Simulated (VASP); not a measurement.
The system is Ga4As3P.

```
P As Ga
1.0
     3.83178    0.00000    0.00000
     0.00000    3.83178    5.41895
     0.00000   -3.83178    5.41895
P As Ga
1 3 4
Direct
  0.00000 0.00000 0.00000
  0.50000 0.00000 0.50000
  0.50000 0.50000 0.00000
  0.00000 0.50000 0.50000
  0.50000 0.87500 0.87500
  0.00000 0.87500 0.37500
  0.00000 0.37500 0.87500
  0.50000 0.37500 0.37500
```

```yaml
Program: VASP 6.6.1
Task: relaxation of cell and atoms
Functional: PBE
Potentials_or_basis: VASP PAW PBE potentials, release 64 (P, As, Ga_d)
Cutoff: 600 eV
k_mesh: 6 × 4 × 4
Occupations: fermi-dirac, width 0.02 eV
Spin: no spin polarisation
```

At the start: pressure 13.2 GPa; volume 19.89 Å³/atom.

Problem. Where does the relaxation end?

Solution. Over 12 steps the energy falls by 119.1 meV/atom and the volume is 23.00 Å³/atom (+15.6 %); space group Amm2 (No. 38, to 0.1 Å) before and after.

The path:
| step | energy change (eV) | largest force (eV/Å) | pressure (GPa) | volume (Å³) |
| --- | --- | --- | --- | --- |
| 1 | 0.0000 | 0.9213 | 13.22 | 159.13 |
| 2 | -0.7168 | 0.0969 | -4.28 | 199.99 |
| 3 | -0.9427 | 0.2882 | -0.13 | 184.44 |
| 4 | -0.9507 | 0.1342 | -0.04 | 184.15 |
| 5 | -0.9529 | 0.0248 | 0.03 | 183.90 |
| 6 | -0.9529 | 0.0248 | 0.05 | 183.89 |
| 7 | -0.9531 | 0.0116 | -0.09 | 184.09 |
| 8 | -0.9531 | 0.0124 | -0.02 | 184.06 |
| 9 | -0.9531 | 0.0124 | -0.05 | 184.07 |
| 10 | -0.9531 | 0.0050 | 0.05 | 183.94 |
| 11 | -0.9531 | 0.0057 | -0.01 | 183.98 |
| 12 | -0.9531 | 0.0033 | 0.00 | 183.97 |

Final structure:
```
P As Ga
1.0
     4.02414    0.00000    0.00000
     0.00000    4.02282    5.68230
     0.00000   -4.02282    5.68230
P As Ga
1 3 4
Direct
  0.00000 0.00002 0.00002
  0.50000 0.99971 0.50016
  0.50000 0.50016 0.99971
  0.00000 0.50015 0.50015
  0.50000 0.87990 0.87990
  0.00000 0.87801 0.36732
  0.00000 0.36732 0.87801
  0.50000 0.37472 0.37472
```

Caveat: the volume moved by over 15 % at a fixed basis, so the end points are rough.

Run time: the PBE cell relaxation behind this (8 atoms in its input) took 13 min on one MPI rank of Intel Xeon 6975P-C (Granite Rapids). Launch command: `mpirun -np 1 vasp_std > vasp.out`. The host was shared, so the time is rough.
